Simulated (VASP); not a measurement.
A run of VASP 6.6.1 is set up as follows.

Contents of INCAR:

```
  PREC = Accurate
  ENCUT = 520
  EDIFF = 1E-6
  ISMEAR = -1
  SIGMA = 0.01
  LREAL = False
  LASPH = True
  NELM = 120
  ALGO = Normal
  ISIF = 2
  LWAVE = False
  LCHARG = False
  NELECT = 128.0
  NBANDS = 82
  GGA_COMPAT = False
```

Contents of KPOINTS:

```
Automatic mesh
0
Gamma
  1 1 1
  0.25 0.25 0.25
```

POSCAR

```
Si7PO16
1.0
    0.0000000000      5.0813926894      7.0944098913
    5.0813926894      0.0000000000      7.0944098913
    5.0813926894      5.0813926894      0.0000000000
Si P O
7 1 16
Direct
    0.2505481823      0.2484042133      0.4598229046
    0.7493315626      0.7496836361      0.9597940268
    0.0867047533      0.6614135774      0.1211904360
    0.5802863561      0.1654736695      0.6284257697
    0.4196476402      0.8324581544      0.3745942079
    0.9126169529      0.3371941899      0.8703694847
   -0.0004466597     -0.0006304822      0.2912905443
    0.4996042475      0.4993139239      0.7898524720
    0.0772954271      0.2443211202      0.6646915822
    0.6026325485      0.7249978081      0.1828566309
    0.4863491760      0.3480091812      0.7513409766
    1.0023958138      0.8302598604      0.2442613669
    0.4002448279      0.2707687207      0.5091389551
    0.9251894530      0.7517010133      0.9846178727
    0.2060888731      0.8785711607      0.3802905232
    0.6947802706      0.3739181317      0.8794590205
   -0.0060049770      0.1715405232      0.0802379497
    0.5106566532      0.6531126664      0.5885176746
    0.3919071223      0.0327802266      0.3789347395
    0.8597712342      0.5570931626      0.8537422339
    0.3066951064      0.6221831713      0.9523205299
    0.7958468306      0.1170535810      0.4697260133
    0.1372333605      0.4431649647      0.2742763961
    0.6055982176      0.9671032892      0.8075985142
```

Potentials or basis: VASP PAW LDA potentials, release 64 (Si, P, O).

Launch:

```bash
$ cat potpaw_LDA.64/Si/POTCAR potpaw_LDA.64/P/POTCAR potpaw_LDA.64/O/POTCAR > POTCAR
$ mpirun -np 1 vasp_std > vasp.out
```

(1) Predict the largest force.

## Answers

(1) 0.510 eV/Å.

Caveat: the cell carries a net charge on a neutralising background, which shifts energy and pressure.

The LDA single point behind this (24 atoms in its input) took 7.1 min of wall time on one MPI rank of Intel Xeon (Emerald Rapids). The host was shared with other jobs.
